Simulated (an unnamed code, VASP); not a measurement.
# Two plane-wave programs on BN

Contents of INCAR:

```
SYSTEM = BN
ALGO = Normal
EDIFF = 1E-6
ENCUT = 520
GGA = PS
ISIF = 2
ISMEAR = 0
LASPH = .True.
LCHARG = .True.
LELF = .True.
LREAL = .False.
LVHAR = .True.
LWAVE = .False.
NBANDS = 26
NELM = 100
PREC = Accurate
SIGMA = 0.05
```

Contents of KPOINTS:

```
k-points
0
Gamma
  6 6 10
  0 0 0
```

The input POSCAR:

```
BN
1.0
    4.2663000000      0.0000000000      0.0000000000
    0.0000000000      4.2663000000      0.0000000000
    0.0000000000      0.0000000000      2.4619000000
B N
4 4
Direct
    0.1741337327      0.8258662673      0.5000000000
    0.3258662673      0.3258662673      0.0000000000
    0.6741337327      0.6741337327      0.0000000000
    0.8258662673      0.1741337327      0.5000000000
    0.8123909516      0.8123909516      0.5000000000
    0.3123909516      0.6876090484      0.0000000000
    0.6876090484      0.3123909516      0.0000000000
    0.1876090484      0.1876090484      0.5000000000
```

Input for the unnamed code:

```yaml
crystal:
  lattice:
    - [4.2663, 0.0, 0.0]
    - [0.0, 4.2663, 0.0]
    - [0.0, 0.0, 2.4619]
  atoms:
    - { symbol: B, position: [0.1741337327, 0.8258662673, 0.5] }
    - { symbol: B, position: [0.3258662673, 0.3258662673, 0.0] }
    - { symbol: B, position: [0.6741337327, 0.6741337327, 0.0] }
    - { symbol: B, position: [0.8258662673, 0.1741337327, 0.5] }
    - { symbol: "N", position: [0.8123909516, 0.8123909516, 0.5] }
    - { symbol: "N", position: [0.3123909516, 0.6876090484, 0.0] }
    - { symbol: "N", position: [0.6876090484, 0.3123909516, 0.0] }
    - { symbol: "N", position: [0.1876090484, 0.1876090484, 0.5] }
basis:
  ecutwfc: 520.0
kpoints:
  mp_grid: { grid: [6, 6, 10] }
hamiltonian:
  xc: pbesol
  pseudopotentials: { kind: paw, paw: { folder: soft_1 } }
scf:
  occupations: { method: gaussian, width: 0.05 }
output:
  forces: true
  stress: true
  eigenvalues: true
```

Alike in both runs: task single point; functional PBEsol; k mesh 6 × 6 × 10; occupations gaussian, width 0.05 eV; no spin polarisation.

|  | VASP | unnamed code |
| --- | --- | --- |
| version | VASP 6.6.1 | unnamed code |
| potentials or method | VASP PAW PBE potentials, release 64 (B, N) | scalar-relativistic, plane waves, PAW |
| plane-wave cutoff (eV) | 520 | 520 |
| valence electrons in the cell | 32 | 32 |

```tsv
	VASP	unnamed code	unnamed code less VASP
gap on the k mesh at the Fermi level (eV)	4.48	4.50	+0.017
least direct gap on the mesh (eV)	5.72	5.74	+0.017
rms of the force components (eV/Å)	0.089	0.085	-0.0040
```

VASP's potentials were made for PBE, not for PBEsol, and the unnamed code warns of the same on its side. Atom by atom the forces differ by 0.006 eV/Å (rms over components).

How long it took:

- unnamed code: 5 s of wall time on 2 threads of an Arm Neoverse N1, started by `dft run input.yaml --threads 2 --pin off --max-ram 4096MiB --backend cpu --events-out ev --progress --plain --runs-dir out`.

Each time is that of a single run on a host shared with other jobs, which can slow it. A time includes anything else that the run computed. The unnamed code was a development build. These times show the scale of the cost.
